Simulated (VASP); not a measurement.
# TePtSe in VASP: a series of runs

Aim: see how the results for TePtSe move with the level of theory and the settings. Levels: HSE06, r2SCAN. Tasks: single point.

Everything below comes from runs of VASP 6.6.1. Logs are shortened: lines on timing, memory, paths and dates and some standing lists are left out, and cuts for length are marked.

## 1. The cell of the first run

The cell holds a slab with vacuum, 3 atoms: a = 3.885 Å, b = 3.885 Å, c = 30.778 Å, α = 90.00°, β = 90.00°, γ = 120.00°.

## 2. Single point, HSE06

Contents of POSCAR:

```
TePtSe
1.0
    3.8852814697      0.0000000000      0.0000000000
   -1.9426407348      3.3647524536      0.0000000000
    0.0000000000      0.0000000000     30.7783045984
Pt Se Te
1 1 1
Direct
    0.3333333333      0.6666666667      0.2911108070
    0.6666666667      0.3333333333      0.3384627802
    0.6666666667      0.3333333333      0.2476677149
```

Contents of INCAR.step1:

```
SYSTEM = TePtSe
PREC = Accurate
ENCUT = 520
EDIFF = 1E-5
ISMEAR = -1
SIGMA = 0.02
LREAL = .FALSE.
LASPH = .TRUE.
NELM = 60
ALGO = Normal
ISIF = 2
LWAVE = .TRUE.
LCHARG = .FALSE.
LDIPOL = .TRUE.
IDIPOL = 3
DIPOL = 0.5 0.5 0.292
NBANDS = 18
GGA = PE
```

Contents of INCAR.step2:

```
SYSTEM = TePtSe
PREC = Accurate
ENCUT = 520
EDIFF = 1E-6
ISMEAR = -1
SIGMA = 0.02
LREAL = .FALSE.
LASPH = .TRUE.
NELM = 60
ALGO = Normal
ISIF = 2
LWAVE = .FALSE.
LCHARG = .FALSE.
LDIPOL = .TRUE.
IDIPOL = 3
DIPOL = 0.5 0.5 0.292
GGA = PE
LHFCALC = .TRUE.
HFSCREEN = 0.2079
PRECFOCK = Normal
NBANDS = 18
ISTART = 1
```

Contents of KPOINTS:

```
regular mesh
0
G
  6 6 1
  0 0 0
```

Potentials or basis: VASP PAW PBE potentials, release 64 (Pt, Se, Te).

Run with:

```console
cat potpaw_PBE.64/Pt/POTCAR potpaw_PBE.64/Se/POTCAR potpaw_PBE.64/Te/POTCAR > POTCAR
cp INCAR.step1 INCAR
mpirun -np 1 vasp_std > vasp.out
cp INCAR.step2 INCAR
mpirun -np 1 vasp_std > vasp.out
```

OUTCAR:

```text
SYSTEM = TePtSe
   PREC = Accurate
   ENCUT = 520
   EDIFF = 1E-6
   ISMEAR = -1
   LREAL = .FALSE.
   LASPH = .TRUE.
   NELM = 60
   ISIF = 2
   GGA = PE
   LHFCALC = .TRUE.
   HFSCREEN = 0.2079
   PRECFOCK = Normal
   ISTART = 1

 ion  position               nearest neighbor table
   1  0.333  0.667  0.291-   3 2.61   3 2.61   3 2.61   2 2.68   2 2.68   2 2.68
   2  0.667  0.333  0.338-   1 2.68   1 2.68   1 2.68   3 2.79
   3  0.667  0.333  0.248-   1 2.61   1 2.61   1 2.61   2 2.79

  LATTYP: Found a hexagonal cell.
 ALAT       =     3.8852814697
 C/A-ratio  =     7.9217695908

  Lattice vectors:

 A1 = (   3.8852814697,   0.0000000000,   0.0000000000)
 A2 = (  -1.9426407348,   3.3647524536,   0.0000000000)
 A3 = (   0.0000000000,   0.0000000000,  30.7783045984)

Analysis of symmetry for initial positions (statically):
=====================================================================
 Subroutine PRICEL returns:
 Original cell was already a primitive cell.

 Routine SETGRP: Setting up the symmetry group for a
 hexagonal supercell.

 Subroutine GETGRP returns: Found  6 space group operations
 (whereof  6 operations were pure point group operations)
 out of a pool of 24 trial point group operations.

The static configuration has the point symmetry C_3v.

Analysis of symmetry for dynamics (positions and initial velocities):
=====================================================================
 Subroutine PRICEL returns:
 Original cell was already a primitive cell.

 Routine SETGRP: Setting up the symmetry group for a
 hexagonal supercell.

 Subroutine GETGRP returns: Found  6 space group operations
 (whereof  6 operations were pure point group operations)
 out of a pool of 24 trial point group operations.

The dynamic configuration has the point symmetry C_3v.

 Subroutine INISYM returns: Found  6 space group operations
 (whereof  6 operations are pure point group operations),
 and found     1 'primitive' translations

----------------------------------------------------------------------------------------

                                     Primitive cell

  volume of cell :     402.3651

  direct lattice vectors                    reciprocal lattice vectors
     3.885281470  0.000000000  0.000000000     0.257381610  0.148599342  0.000000000
    -1.942640735  3.364752454  0.000000000     0.000000000  0.297198684  0.000000000
     0.000000000  0.000000000 30.778304598     0.000000000  0.000000000  0.032490419

  length of vectors
     3.885281470  3.885281470 30.778304598     0.297198684  0.297198684  0.032490419

  position of ions in fractional coordinates (direct lattice)
     0.333333333  0.666666667  0.291110807
     0.666666667  0.333333333  0.338462780
     0.666666667  0.333333333  0.247667715

  ion indices of the primitive-cell ions
   primitive index   ion index
                 1           1
                 2           2
                 3           3

----------------------------------------------------------------------------------------

 KPOINTS: regular mesh

Automatic generation of k-mesh.
 Grid dimensions read from file:
 generate k-points for:    6    6    1

 Generating k-lattice:

  Cartesian coordinates                     Fractional coordinates (reciprocal lattice)
     0.042896935  0.024766557  0.000000000     0.166666667  0.000000000  0.000000000
     0.000000000  0.049533114  0.000000000     0.000000000  0.166666667  0.000000000
     0.000000000  0.000000000  0.032490419     0.000000000  0.000000000  1.000000000

  Length of vectors
     0.049533114  0.049533114  0.032490419

  Shift w.r.t. Gamma in fractional coordinates (k-lattice)
     0.000000000  0.000000000  0.000000000

 Subroutine IBZKPT returns following result:
 ===========================================

 Found      7 irreducible k-points:

 Following reciprocal coordinates:
            Coordinates               Weight
  0.000000  0.000000  0.000000      1.000000
  0.166667  0.000000  0.000000      6.000000
  0.333333  0.000000  0.000000      6.000000
  0.500000 -0.000000  0.000000      3.000000
  0.166667  0.166667  0.000000      6.000000
  0.333333  0.166667  0.000000     12.000000
  0.333333  0.333333  0.000000      2.000000
   k-points           NKPTS =      7   k-points in BZ     NKDIM =     36   number of bands    NBANDS=     18
   number of dos      NEDOS =    301   number of ions     NIONS =      3
   total plane-waves  NPLWV = 216000
   dimension x,y,z NGX =    30 NGY =   30 NGZ =  240
   dimension x,y,z NGXF=    60 NGYF=   60 NGZF=  480
   ions per type =               1   1   1
   NGX,Y,Z   is equivalent  to a cutoff of  12.84, 12.84, 12.96 a.u.
   NGXF,Y,Z  is equivalent  to a cutoff of  25.67, 25.67, 25.93 a.u.
 SYSTEM =  TePtSe
   PREC   = accura    normal or accurate (medium, high low for compatibility)
   ISTART =      1    job   : 0-new  1-cont  2-samecut
   ICHARG =      0    charge: 1-file 2-atom 10-const
   ISPIN  =      1    spin polarized calculation?
   LNONCOLLINEAR =      F non collinear calculations
   LSORBIT =      F    spin-orbit coupling
   LASPH  =      T    aspherical Exc in radial PAW
   ENCUT  =  520.0 eV  38.22 Ry    6.18 a.u.   7.22  7.22 57.23*2*pi/ulx,y,z
   NELM   =     60;   NELMIN=  2; NELMDL=  0     # of ELM steps
   EDIFF  = 0.1E-05   stopping-criterion for ELM
   LREAL  =      F    real-space projection
   EDIFFG = 0.1E-04   stopping-criterion for IOM
   NSW    =      0    number of steps for IOM
   IBRION =     -1    ionic relax: 0-MD 1-quasi-New 2-CG
   NFREE  =      0    steps in history (QN), initial steepest desc. (CG)
   ISIF   =      2    stress and relaxation
   ISYM   =      3    0-nonsym 1-usesym 2-fastsym
   POTIM  = 0.5000    time-step for ionic-motion
   TEBEG  =    0.0;   TEEND  =   0.0 temperature during run
   PSTRESS=    0.0 pullay stress
   NELECT =      22.0000    total number of electrons
   NUPDOWN=      -1.0000    fix difference up-down
   EMIN   =  10.00;   EMAX   =-10.00  energy-range for DOS
   EFERMI =   0.00;   METHOD = LEGACY
   ISMEAR =    -1;   SIGMA  =   0.02  broadening in eV -4-tet -1-fermi 0-gaus
   EFERMI_NEDOS =   21; number of points for ismear=-14 and -15
   IALGO  =     38    algorithm
   IMIX   =      1    mixing-type and parameters
     AMIX     =   0.40;   BMIX     =  1.00
     AMIX_MAG =   1.60;   BMIX_MAG =  1.00
  volume/ion in A,a.u.               =     134.12       905.10
  Fermi-wavevector in a.u.,A,eV,Ry     =   0.621359  1.174197  5.253025  0.386086
  Thomas-Fermi vector in A             =   1.680835
   LORBIT       =      0    0 simple, 1 ext, 2 COOP (PROOUT), +10 PAW based schemes
   GGA     = PE    functional components
   LHFCALC =     T    Hartree Fock is set to
   PRECFOCK=normal    Normal, Fast or Accurate (Low or Medium for compatibility)
   ENCUT4O =  -1.0   cutoff for four orbital integrals eV
   NKREDX  =     1    reduce k-point grid by
   NKREDY  =     1    reduce k-point grid by
   NKREDZ  =     1    reduce k-point grid by
   AEXX    =    0.2500 exact exchange contribution
   HFSCREEN=    0.2079 screening length (either q_TF or 0.3 A-1)
   HFSCREENC=   0.2079 screening length for correlation (either q_TF or 0.3 A-1)
   ENCUTFOCK=  -1.0 apply spherical cutoff to Coloumb kernel
   IVDW    =     0    specifies the selected vdW correction
   LEPSILON=     F    determine dielectric tensor
   LRPA    =     F    only Hartree local field effects (RPA)
 non-spin polarized calculation
  energy-cutoff  :      520.00
  volume of cell :      402.37
 maximum number of plane-waves:     10869
 NGX is ok and might be reduce to    30
  NGX = 24; NGY = 24; NGZ =180

 number of electron      21.9999998 magnetization

 dipolmoment           0.000000      0.000000      0.071808 electrons x Angstroem

 Free energy of the ion-electron system (eV)
  ---------------------------------------------------
  ext. energy  EPLUGINS =         0.00000000
  ---------------------------------------------------
  free energy    TOTEN  =       -15.51528001 eV

  energy without entropy =      -15.51527694  energy(sigma->0) =      -15.51527848

 E-fermi :  -2.1137     XC(G=0):  -2.0283

 val. band max:       -2.3076643034   @ k =   0.0000   0.0000   0.0000
 cond. band min:      -1.8975732348   @ k =   0.1667   0.0000   0.0000
 fundamental gap:      0.4100910686
 Fermi energy:        -2.1137075695

 k-point     1 :       0.0000    0.0000    0.0000
  band No.  band energies     occupation
      1     -18.4502      2.00000
      2     -15.8860      2.00000
      3      -9.3022      2.00000
      4      -8.4257      2.00000
      5      -8.4257      2.00000
      6      -7.2140      2.00000
[... 10 lines left out ...]
     17       2.0934      0.00000
     18       2.2854      0.00000

 k-point     2 :       0.1667    0.0000    0.0000
  band No.  band energies     occupation
      1     -18.2336      2.00000
      2     -15.7659      2.00000
      3      -9.1269      2.00000
      4      -8.6456      2.00000
      5      -8.2009      2.00000
      6      -7.4067      2.00000
[... 10 lines left out ...]
     17       2.4277      0.00000
     18       2.6984      0.00000

 k-point     3 :       0.3333    0.0000    0.0000
  band No.  band energies     occupation
      1     -17.7571      2.00000
      2     -15.4815      2.00000
      3      -9.5101      2.00000
      4      -8.3309      2.00000
      5      -7.9073      2.00000
      6      -7.5359      2.00000
[... 10 lines left out ...]
     17       3.2638      0.00000
     18       3.7160      0.00000

 k-point     4 :       0.5000   -0.0000    0.0000
  band No.  band energies     occupation
      1     -17.4934      2.00000
      2     -15.3036      2.00000
      3      -9.8576      2.00000
      4      -8.2286      2.00000
      5      -8.0209      2.00000
      6      -7.6172      2.00000
[... 10 lines left out ...]
     17       4.0800      0.00000
     18       4.3383      0.00000

 k-point     5 :       0.1667    0.1667    0.0000
  band No.  band energies     occupation
      1     -17.8836      2.00000
      2     -15.5600      2.00000
      3      -9.2663      2.00000
      4      -8.5097      2.00000
      5      -8.0265      2.00000
      6      -7.6255      2.00000
[... 10 lines left out ...]
     17       3.0852      0.00000
     18       3.4031      0.00000

 k-point     6 :       0.3333    0.1667    0.0000
  band No.  band energies     occupation
      1     -17.5005      2.00000
      2     -15.3059      2.00000
      3      -9.5724      2.00000
      4      -8.4963      2.00000
      5      -8.1585      2.00000
      6      -7.1405      2.00000
[... 10 lines left out ...]
     17       4.0139      0.00000
     18       4.3388      0.00000

 k-point     7 :       0.3333    0.3333    0.0000
  band No.  band energies     occupation
      1     -17.3714      2.00000
      2     -15.2074      2.00000
      3      -9.2133      2.00000
      4      -8.9818      2.00000
      5      -7.9219      2.00000
      6      -7.5256      2.00000
[... 10 lines left out ...]
     17       5.0431      0.00000
     18       5.2444      0.00000

------------------------ aborting loop because EDIFF is reached ----------------------------------------

 vacuum level on the upper side and lower side of the slab       (xc-potential included)         0.261        -0.722

  FORCE on cell =-STRESS in cart. coord.  units (eV):
  Direction    XX          YY          ZZ          XY          YZ          ZX
  --------------------------------------------------------------------------------------
  -------------------------------------------------------------------------------------
  Total       -0.5652936     -0.5652936     -0.9896876     -0.0000000      0.0000000     -0.0000000
  in kB       -2.2509424     -2.2509424     -3.9408363     -0.0000000      0.0000000     -0.0000000
  external PRESSURE =      -2.8142404 kB  Pullay stress =       0.0000000 kB

 VOLUME and BASIS-vectors are now :
 -----------------------------------------------------------------------------
  energy-cutoff  :      520.00
  volume of cell :      402.37
      direct lattice vectors                 reciprocal lattice vectors
     3.885281470  0.000000000  0.000000000     0.257381610  0.148599342  0.000000000
    -1.942640735  3.364752454  0.000000000     0.000000000  0.297198684  0.000000000
     0.000000000  0.000000000 30.778304598     0.000000000  0.000000000  0.032490419

 POSITION                                       TOTAL-FORCE (eV/Angst)
 -----------------------------------------------------------------------------------
     -0.00000      2.24317      8.95990        -0.000000      0.000000      0.153870
      1.94264      1.12158     10.41731        -0.000000      0.000000     -0.435862
      1.94264      1.12158      7.62279         0.000000      0.000000      0.281992
 -----------------------------------------------------------------------------------
    total drift:                                0.000000     -0.000000     -0.000216

  FREE ENERGIE OF THE ION-ELECTRON SYSTEM (eV)
  ---------------------------------------------------
  free  energy   TOTEN  =       -15.5152800138 eV

  energy  without entropy=      -15.5152769362  energy(sigma->0) =      -15.51527848

 vacuum level on the upper side and lower side of the slab         2.239         1.240
```

Run time: 78 min. Hardware: 1 thread of AMD EPYC 7R13 (Zen 3), shared host; peak memory 0.71 GiB.

Results:

- Free energy: -15.5153 eV
- Largest force: 0.436 eV/Å
- Band gap on the k mesh: 0.41 eV (least direct gap 0.86 eV)

Forces in eV/Å, atoms in the order of the input:
```
Pt   0.000  0.000  0.154
Se   0.000  0.000 -0.436
Te   0.000  0.000  0.282
```

Levels at points of the mesh, in eV from the valence-band top:
| k point | band 7 | band 8 | band 9 | band 10 | band 11 | band 12 | band 13 | band 14 | band 15 | band 16 |
| --- | --- | --- | --- | --- | --- | --- | --- | --- | --- | --- |
| (0.00, 0.00, 0.00) | -4.91 | -3.16 | -0.81 | 0.00 | 0.00 | 1.35 | 1.35 | 2.50 | 3.31 | 3.80 |
| (0.50, 0.00, 0.00) | -4.70 | -4.07 | -3.19 | -2.63 | -2.37 | 1.65 | 1.70 | 3.18 | 5.18 | 5.96 |

Caveat: the PAW data sets were made with another functional, which shifts forces and pressure a little; spin-orbit coupling is left out, which moves the levels of the heavy elements.

(Part 1 of 2 ends here.)
